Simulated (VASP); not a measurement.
# MgAl12 in VASP: further runs

The runs below take MgAl12 through single point, with PBE.

Program: VASP 6.6.1. These are calculated values, not measurements. Logs are shortened: lines on timing, memory, paths and dates and some standing lists are left out, and cuts for length are marked.

**1. The cell of the first run**

The cell holds a slab with vacuum, 13 atoms: a = 5.714 Å, b = 5.714 Å, c = 19.675 Å, α = 90.00°, β = 90.00°, γ = 90.00°.

**2. Single point, PBE**

INCAR

```
SYSTEM = MgAl12
PREC = Accurate ; ENCUT = 520
EDIFF = 1E-6 ; ISMEAR = 0
SIGMA = 0.1 ; LREAL = .FALSE.
LASPH = .TRUE. ; NELM = 100
ALGO = Normal ; ISIF = 2
LWAVE = .FALSE. ; LCHARG = .TRUE.
LDIPOL = .TRUE. ; IDIPOL = 3
DIPOL = 0.5 0.5 0.325 ; GGA = PE
LELF = .TRUE. ; LVHAR = .TRUE.
LVACPOTAV = .TRUE. ; NBANDS = 31
```

KPOINTS

```
Automatic mesh
0
G
  5 5 1
  0 0 0
```

POSCAR

```
MgAl12
1.0
    5.7143028096      0.0000000000      0.0000000000
    0.0000000000      5.7143028096      0.0000000000
    0.0000000000      0.0000000000     19.6750228448
Al Mg
12 1
Direct
    0.2500000000      0.2500000000      0.2033034488
    0.2500000000      0.7500000000      0.2033034488
    0.7500000000      0.2500000000      0.2033034488
    0.7500000000      0.7500000000      0.2033034488
    0.0000000000      0.0000000000      0.3092772439
    0.0000000000      0.5000000000      0.3092772439
    0.5000000000      0.0000000000      0.3092772439
    0.5000000000      0.5000000000      0.3092772439
    0.2266110500      0.2413473146      0.4120487789
    0.2266110500      0.7586526854      0.4120487789
    0.7347384695      0.2479791161      0.4178230241
    0.7347384695      0.7520208839      0.4178230241
    0.4166666667      0.5000000000      0.5184185620
```

Potentials or basis: VASP PAW PBE potentials, release 64 (Al, Mg).

Launch:

```bash
> cat potpaw_PBE.64/Al/POTCAR potpaw_PBE.64/Mg/POTCAR > POTCAR
> mpirun -np 1 vasp_std > vasp.out
```

OUTCAR:

```text
SYSTEM = MgAl12
   PREC = Accurate
   ENCUT = 520
   EDIFF = 1E-6
   ISMEAR = 0
   LREAL = .FALSE.
   LASPH = .TRUE.
   NELM = 100
   ISIF = 2
   GGA = PE

 ion  position               nearest neighbor table
   1  0.250  0.250  0.203-   2 2.86   3 2.86   2 2.86   3 2.86   7 2.90   8 2.90   5 2.90   6 2.90

   2  0.250  0.750  0.203-   1 2.86   4 2.86   1 2.86   4 2.86   7 2.90   8 2.90   5 2.90   6 2.90

   3  0.750  0.250  0.203-   1 2.86   4 2.86   4 2.86   1 2.86   7 2.90   8 2.90   5 2.90   6 2.90
[... 4 lines left out ...]
                             1 2.90   2 2.90  11 2.98  12 2.98
   6  0.000  0.500  0.309-   9 2.82  10 2.82   5 2.86   8 2.86   5 2.86   8 2.86   3 2.90   4 2.90
                             1 2.90   2 2.90  11 2.99  12 2.99
   7  0.500  0.000  0.309-   5 2.86   8 2.86   8 2.86   5 2.86  11 2.89  12 2.89   3 2.90   4 2.90
                             1 2.90   2 2.90   9 2.90  10 2.90
   8  0.500  0.500  0.309-   6 2.86   7 2.86   7 2.86   6 2.86   1 2.90   2 2.90   3 2.90   4 2.90
                            11 2.90  12 2.90   9 2.95  10 2.95
   9  0.227  0.241  0.412-  10 2.76   5 2.77  13 2.78  11 2.81   6 2.82   7 2.90  11 2.91   8 2.95
                            10 2.96
  10  0.227  0.759  0.412-   9 2.76   5 2.77  13 2.78  12 2.81   6 2.82   7 2.90  12 2.91   8 2.95
                             9 2.96
  11  0.735  0.248  0.418-   9 2.81  12 2.83  12 2.88   7 2.89   8 2.90   9 2.91   5 2.98   6 2.99
                            13 3.05
  12  0.735  0.752  0.418-  10 2.81  11 2.83  11 2.88   7 2.89   8 2.90  10 2.91   5 2.98   6 2.99
                            13 3.05
  13  0.417  0.500  0.518-   9 2.78  10 2.78  11 3.05  12 3.05

  LATTYP: Found a simple tetragonal cell.
 ALAT       =     5.7143028096
 C/A-ratio  =     3.4431186971

  Lattice vectors:

 A1 = (   5.7143028096,   0.0000000000,   0.0000000000)
 A2 = (   0.0000000000,   5.7143028096,   0.0000000000)
 A3 = (   0.0000000000,   0.0000000000,  19.6750228448)

Analysis of symmetry for initial positions (statically):
=====================================================================
 Subroutine PRICEL returns:
 Original cell was already a primitive cell.

 Routine SETGRP: Setting up the symmetry group for a
 simple tetragonal supercell.

 Subroutine GETGRP returns: Found  2 space group operations
 (whereof  2 operations were pure point group operations)
 out of a pool of 16 trial point group operations.

The static configuration has the point symmetry C_1h.

Analysis of symmetry for dynamics (positions and initial velocities):
=====================================================================
 Subroutine PRICEL returns:
 Original cell was already a primitive cell.

 Routine SETGRP: Setting up the symmetry group for a
 simple tetragonal supercell.

 Subroutine GETGRP returns: Found  2 space group operations
 (whereof  2 operations were pure point group operations)
 out of a pool of 16 trial point group operations.

The dynamic configuration has the point symmetry C_1h.

 Subroutine INISYM returns: Found  2 space group operations
 (whereof  2 operations are pure point group operations),
 and found     1 'primitive' translations

----------------------------------------------------------------------------------------

                                     Primitive cell

  volume of cell :     642.4536

  direct lattice vectors                    reciprocal lattice vectors
     5.714302810  0.000000000  0.000000000     0.174999476  0.000000000  0.000000000
     0.000000000  5.714302810  0.000000000     0.000000000  0.174999476  0.000000000
     0.000000000  0.000000000 19.675022845     0.000000000  0.000000000  0.050825862

  length of vectors
     5.714302810  5.714302810 19.675022845     0.174999476  0.174999476  0.050825862

  position of ions in fractional coordinates (direct lattice)
     0.250000000  0.250000000  0.203303449
     0.250000000  0.750000000  0.203303449
     0.750000000  0.250000000  0.203303449
     0.750000000  0.750000000  0.203303449
     0.000000000  0.000000000  0.309277244
     0.000000000  0.500000000  0.309277244
     0.500000000  0.000000000  0.309277244
     0.500000000  0.500000000  0.309277244
     0.226611050  0.241347315  0.412048779
     0.226611050  0.758652685  0.412048779
     0.734738470  0.247979116  0.417823024
     0.734738470  0.752020884  0.417823024
     0.416666667  0.500000000  0.518418562

[... 34 lines left out ...]
  Shift w.r.t. Gamma in fractional coordinates (k-lattice)
     0.000000000  0.000000000  0.000000000

 Subroutine IBZKPT returns following result:
 ===========================================

 Found      9 irreducible k-points:

 Following reciprocal coordinates:
            Coordinates               Weight
  0.000000  0.000000  0.000000      1.000000
  0.200000  0.000000  0.000000      2.000000
  0.000000  0.200000  0.000000      2.000000
  0.400000  0.000000  0.000000      2.000000
  0.000000  0.400000  0.000000      2.000000
  0.200000  0.200000  0.000000      4.000000
  0.400000  0.200000  0.000000      4.000000
 -0.200000  0.400000  0.000000      4.000000
  0.400000  0.400000  0.000000      4.000000
   k-points           NKPTS =      9   k-points in BZ     NKDIM =      9   number of bands    NBANDS=     31
   number of dos      NEDOS =    301   number of ions     NIONS =     13
   total plane-waves  NPLWV = 264600
   dimension x,y,z NGX =    42 NGY =   42 NGZ =  150
   dimension x,y,z NGXF=    84 NGYF=   84 NGZF=  300
   ions per type =              12   1
   NGX,Y,Z   is equivalent  to a cutoff of  12.22, 12.22, 12.67 a.u.
   NGXF,Y,Z  is equivalent  to a cutoff of  24.44, 24.44, 25.35 a.u.
 SYSTEM =  MgAl12
   PREC   = accura    normal or accurate (medium, high low for compatibility)
   ISTART =      0    job   : 0-new  1-cont  2-samecut
   ICHARG =      2    charge: 1-file 2-atom 10-const
   ISPIN  =      1    spin polarized calculation?
   LNONCOLLINEAR =      F non collinear calculations
   LSORBIT =      F    spin-orbit coupling
   LASPH  =      T    aspherical Exc in radial PAW
   ENCUT  =  520.0 eV  38.22 Ry    6.18 a.u.  10.62 10.62 36.58*2*pi/ulx,y,z
   NELM   =    100;   NELMIN=  2; NELMDL= -5     # of ELM steps
   EDIFF  = 0.1E-05   stopping-criterion for ELM
   LREAL  =      F    real-space projection
   EDIFFG = 0.1E-04   stopping-criterion for IOM
   NSW    =      0    number of steps for IOM
   IBRION =     -1    ionic relax: 0-MD 1-quasi-New 2-CG
   NFREE  =      0    steps in history (QN), initial steepest desc. (CG)
   ISIF   =      2    stress and relaxation
   ISYM   =      2    0-nonsym 1-usesym 2-fastsym
   POTIM  = 0.5000    time-step for ionic-motion
   TEBEG  =    0.0;   TEEND  =   0.0 temperature during run
   PSTRESS=    0.0 pullay stress
   NELECT =      38.0000    total number of electrons
   NUPDOWN=      -1.0000    fix difference up-down
   EMIN   =  10.00;   EMAX   =-10.00  energy-range for DOS
   EFERMI =   0.00;   METHOD = LEGACY
   ISMEAR =     0;   SIGMA  =   0.10  broadening in eV -4-tet -1-fermi 0-gaus
   EFERMI_NEDOS =   21; number of points for ismear=-14 and -15
   IALGO  =     38    algorithm
   IMIX   =      4    mixing-type and parameters
     AMIX     =   0.40;   BMIX     =  1.00
     AMIX_MAG =   1.60;   BMIX_MAG =  1.00
  volume/ion in A,a.u.               =      49.42       333.50
  Fermi-wavevector in a.u.,A,eV,Ry     =   0.637855  1.205372  5.535657  0.406859
  Thomas-Fermi vector in A             =   1.703001
   LORBIT       =      0    0 simple, 1 ext, 2 COOP (PROOUT), +10 PAW based schemes
   GGA     = PE    functional components
   LHFCALC =     F    Hartree Fock is set to
   AEXX    =    0.0000 exact exchange contribution
   IVDW    =     0    specifies the selected vdW correction
   LEPSILON=     F    determine dielectric tensor
   LRPA    =     F    only Hartree local field effects (RPA)
 non-spin polarized calculation
 Gauss-broadening in eV      SIGMA  =   0.10
  energy-cutoff  :      520.00
  volume of cell :      642.45
 maximum number of plane-waves:     17320
   NGX = 21   NGY = 21   NGZ = 73

 dipolmoment           0.000000      0.000000      0.025023 electrons x Angstroem

 number of electron      37.9999999 magnetization

 dipolmoment           0.000000      0.000000     -0.177920 electrons x Angstroem

 Free energy of the ion-electron system (eV)
  ---------------------------------------------------
  ext. energy  EPLUGINS =         0.00000000
  ---------------------------------------------------
  free energy    TOTEN  =       -42.35998431 eV

  energy without entropy =      -42.33635287  energy(sigma->0) =      -42.34816859

 E-fermi :   0.1611     XC(G=0):  -4.5972

 val. band max:        0.1437706712   @ k =   0.2000   0.0000   0.0000
 cond. band min:       0.2104430151   @ k =   0.2000   0.2000   0.0000
 fundamental gap:      0.0666723439
 Fermi energy:         0.1610570354

 k-point     1 :       0.0000    0.0000    0.0000
  band No.  band energies     occupation
      1     -10.1514      2.00000
      2      -8.1128      2.00000
      3      -5.7995      2.00000
      4      -5.7584      2.00000
      5      -5.6590      2.00000
      6      -5.6150      2.00000
[... 295 lines left out ...]
     30       2.8906      0.00000
     31       2.9539      0.00000

------------------------ aborting loop because EDIFF is reached ----------------------------------------

  FORCE on cell =-STRESS in cart. coord.  units (eV):
  Direction    XX          YY          ZZ          XY          YZ          ZX
  --------------------------------------------------------------------------------------
  -------------------------------------------------------------------------------------
  Total       -6.9160047     -6.4633534      0.0198738      0.0000000      0.0000000      1.3292291
  in kB      -17.2474190    -16.1185785      0.0495621      0.0000000      0.0000000      3.3148866
  external PRESSURE =     -11.1054785 kB  Pullay stress =       0.0000000 kB

 VOLUME and BASIS-vectors are now :
 -----------------------------------------------------------------------------
  energy-cutoff  :      520.00
  volume of cell :      642.45
      direct lattice vectors                 reciprocal lattice vectors
     5.714302810  0.000000000  0.000000000     0.174999476  0.000000000  0.000000000
     0.000000000  5.714302810  0.000000000     0.000000000  0.174999476  0.000000000
     0.000000000  0.000000000 19.675022845     0.000000000  0.000000000  0.050825862

 POSITION                                       TOTAL-FORCE (eV/Angst)
 -----------------------------------------------------------------------------------
      1.42858      1.42858      4.00000        -0.019194     -0.029956      0.024784
      1.42858      4.28573      4.00000        -0.019194      0.029956      0.024784
      4.28573      1.42858      4.00000         0.044393     -0.040311     -0.040626
      4.28573      4.28573      4.00000         0.044393      0.040311     -0.040626
      0.00000      0.00000      6.08504        -0.228648      0.000000     -0.206573
      0.00000      2.85715      6.08504        -0.179926      0.000000     -0.000483
      2.85715      0.00000      6.08504         0.038279      0.000000      0.019585
      2.85715      2.85715      6.08504        -0.023678      0.000000      0.228846
      1.29492      1.37913      8.10707        -0.001449      0.004467      0.000150
      1.29492      4.33517      8.10707        -0.001449     -0.004467      0.000150
      4.19852      1.41703      8.22068        -0.003754     -0.000871     -0.000730
      4.19852      4.29728      8.22068        -0.003754      0.000871     -0.000730
      2.38096      2.85715     10.19990         0.353983      0.000000     -0.008529
 -----------------------------------------------------------------------------------
    total drift:                                0.000299     -0.000000      0.000196

  FREE ENERGIE OF THE ION-ELECTRON SYSTEM (eV)
  ---------------------------------------------------
  free  energy   TOTEN  =       -42.3599843083 eV

  energy  without entropy=      -42.3363528719  energy(sigma->0) =      -42.34816859

 vacuum level on the upper side and lower side of the slab         3.421         4.412
```

Run time: 11 min. Hardware: 1 thread of Intel Xeon 8259CL, shared host; peak memory 0.61 GiB.

Results:

| Item | Value |
| --- | --- |
| Free energy | -42.3600 eV |
| Largest force | 0.354 eV/Å |
| Band gap on the k mesh | zero (bands 19 and 20 overlap by 0.77 eV) |

Forces in eV/Å, atoms in the order of the input:
```
Al  -0.019 -0.030  0.025
Al  -0.019  0.030  0.025
Al   0.044 -0.040 -0.041
Al   0.044  0.040 -0.041
Al  -0.229  0.000 -0.207
Al  -0.180  0.000  0.000
Al   0.038  0.000  0.020
Al  -0.024  0.000  0.229
Al  -0.001  0.004  0.000
Al  -0.001 -0.004  0.000
Al  -0.004 -0.001 -0.001
Al  -0.004  0.001 -0.001
Mg   0.354  0.000 -0.009
```

Levels at points of the mesh, in eV from the Fermi level:
```csv
k point,band 17,band 18,band 19,band 20,band 21,band 22
"(0.00, 0.00, 0.00)",-0.93,-0.74,-0.60,-0.30,-0.24,-0.22
```

**3. Single point, PBE**

INCAR

```
PREC = Accurate ; ENCUT = 520
EDIFF = 1E-7 ; ISMEAR = 0
SIGMA = 0.1 ; LREAL = F
LASPH = T ; NELM = 100
ALGO = Normal ; ISIF = 2
LWAVE = F ; LCHARG = F
LDIPOL = T ; IDIPOL = 3
DIPOL = 0.5 0.5 0.326 ; GGA = PE
NBANDS = 31
```

KPOINTS

```
Automatic mesh
0
Gamma
  5 5 1
```

POSCAR, as its differences from that of step 2:

```diff
@@ -16,6 +16,6 @@
     0.5000000000      0.5000000000      0.3092772439
-    0.2266110500      0.2413473146      0.4120487789
-    0.2266110500      0.7586526854      0.4120487789
-    0.7347384695      0.2479791161      0.4178230241
-    0.7347384695      0.7520208839      0.4178230241
-    0.4166666667      0.5000000000      0.5184185620
+    0.2311106770      0.2404070952      0.4108569653
+    0.2311106770      0.7595929048      0.4108569653
+    0.7334092058      0.2505087595      0.4194390352
+    0.7334092058      0.7494912405      0.4194390352
+    0.3333333333      0.5000000000      0.5266410375
```

Potentials or basis: VASP PAW PBE potentials, release 64 (Al, Mg).

Launch:

```bash
> cat potpaw_PBE.64/Al/POTCAR potpaw_PBE.64/Mg/POTCAR > POTCAR
> mpirun -np 1 vasp_std > vasp.out
```

Run time: 14 min. Hardware: 1 thread of Intel Xeon 8259CL, shared host; peak memory 0.61 GiB.

It converged, with:

```yaml
Free_energy: -42.1771 eV
Largest_force: 0.342 eV/Å
Band_gap_on_the_k_mesh: zero (bands 19 and 20 overlap by 0.83 eV)
```

Forces in eV/Å, atoms in the order of the input:
```
Al  -0.011 -0.035  0.046
Al  -0.011  0.035  0.046
Al   0.038 -0.059 -0.073
Al   0.038  0.059 -0.073
Al  -0.297  0.000 -0.168
Al  -0.221  0.000  0.042
Al   0.118  0.000  0.002
Al   0.039  0.000  0.187
Al  -0.007  0.001  0.003
Al  -0.007 -0.001  0.003
Al  -0.002 -0.004 -0.003
Al  -0.002  0.004 -0.003
Mg   0.325  0.000 -0.008
```

Levels at points of the mesh, in eV from the Fermi level:
```csv
k point,band 15,band 16,band 17,band 18,band 19,band 20,band 21,band 22,band 23,band 24
"(0.00, 0.00, 0.00)",-1.27,-1.25,-0.90,-0.65,-0.56,-0.34,-0.20,-0.18,-0.12,1.08
```

The gap in the log of VASP goes by the Fermi energy; the results here count the filled bands.